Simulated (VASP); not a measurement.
Runs of VASP 6.6.1 on Rh. The structure is that of space group Fm-3m (No. 225), or close to it. The cells are those of the table. 

| spin | cell | k mesh | cutoff (eV) | smearing | gap on the mesh (eV) | pressure (GPa) | moment (μB) |
| --- | --- | --- | --- | --- | --- | --- | --- |
| non-collinear, zero start, SOC | a = 2.722 Å, angles 60.0°, 1 atom | 14 × 14 × 14 | 500 | fermi-dirac 0.1 eV | - | 0.5 | 0.00 |
| collinear, ferromagnetic start | a = 2.720 Å, angles 60.0°, 1 atom | 23 × 23 × 23 | 520 | fermi-dirac 0.05 eV | none | (a) | 0.00 |
| collinear, ferromagnetic start | a = 2.791 Å, angles 60.0°, 1 atom | 23 × 23 × 23 | 520 | fermi-dirac 0.05 eV | none | (b) | 0.00 |
| off | a = 2.826 Å, angles 60.0°, 1 atom | 23 × 23 × 23 | 500 | fermi-dirac 0.1 eV | none | -20.0 | - |
| off | a = 2.757 Å, angles 60.0°, 1 atom | 23 × 23 × 23 | 500 | fermi-dirac 0.1 eV | none | -8.4 | - |
| collinear, ferromagnetic start | a = 2.756 Å, angles 60.0°, 1 atom | 23 × 23 × 23 | 520 | fermi-dirac 0.05 eV | none | -8.6 | 0.00 |

Alike in all rows: task single point; level revPBE; potentials or basis VASP PAW PBE potentials, release 64 (Rh_pv).

Problem. Estimate the missing entries.

Solution. (a) 0.1; (b) -15.2.

Caveats: the PAW data sets were made with another functional, which shifts forces and pressure a little; the cell stands under tension (at least some runs).

A k mesh can miss the band edges, and rows without SOC leave out spin-orbit coupling on Rh.

A gap of «none» marks levels without a gap at the run's occupations.

Wall-clock times: revPBE single point (5 runs), 56 to 84 s each; revPBE single point with spin-orbit coupling, 94 s. They ran on one MPI rank of Intel Xeon 8481C or Intel Xeon Platinum 8559C (Emerald Rapids). Launch command of the longest: `mpirun -np 1 vasp_ncl > vasp.out`. The times give a sense of scale, and aren't a controlled comparison. The hosts were shared with other jobs.
